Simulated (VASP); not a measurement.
AlB2Sb3:

```
Al B Sb
1.0
     3.07459   -5.33123    0.00000
     3.07459    5.33123    0.00000
    -0.07383    0.00000    3.52458
Al B Sb
1 2 3
Direct
  0.00000 0.00000 0.00000
  0.66700 0.33300 0.00000
  0.33300 0.66700 0.00000
  0.00000 0.50000 0.50000
  0.50000 0.00000 0.50000
  0.50000 0.50000 0.50000
```

The cell was generated, and may not be a known phase.

- Program: VASP 6.6.1
- Task: relaxation of cell and atoms
- Functional: PBE
- Potentials or basis: VASP PAW PBE potentials, release 64 (Al, B, Sb)
- Cutoff: 500 eV
- k mesh: 3 × 3 × 5
- Occupations: gaussian, width 0.2 eV
- Spin: no spin polarisation

At the start: pressure 4.5 GPa; volume 19.26 Å³/atom.

Q: Where does the relaxation end?

A: Over 3 steps the energy falls by 86.8 meV/atom and the volume is 20.63 Å³/atom (+7.1 %); space group C2/m (No. 12, to 0.1 Å) before and after.

Step by step:
| step | energy change (eV) | largest force (eV/Å) | pressure (GPa) | volume (Å³) |
| --- | --- | --- | --- | --- |
| 1 | 0.0000 | 0.0114 | 4.51 | 115.55 |
| 2 | -0.5184 | 0.0029 | -0.41 | 124.36 |
| 3 | -0.5209 | 0.0028 | -0.23 | 123.77 |

Final structure:
```
Al B Sb
1.0
     3.25508   -5.63757    0.00898
     3.25508    5.63757    0.00898
    -0.06786    0.00000    3.37208
Al B Sb
1 2 3
Cartesian
  0.0000 0.0000 0.0000
  3.1872 -1.8824 3.3811
  3.1872 1.8824 3.3811
  1.5936 2.8188 1.6905
  1.5936 -2.8188 1.6905
  3.2211 0.0000 1.6950
```

Caveat: the k points lie up to 0.37 Å⁻¹ apart in the final cell, too coarse for converged energies and pressures of a metal.

Time and hardware: the PBE cell relaxation behind this (6 atoms in its input) took 1.8 min of wall time on one MPI rank of Intel Xeon 8481C. Command: `mpirun -np 1 vasp_std > vasp.out`. The host was shared with other jobs.
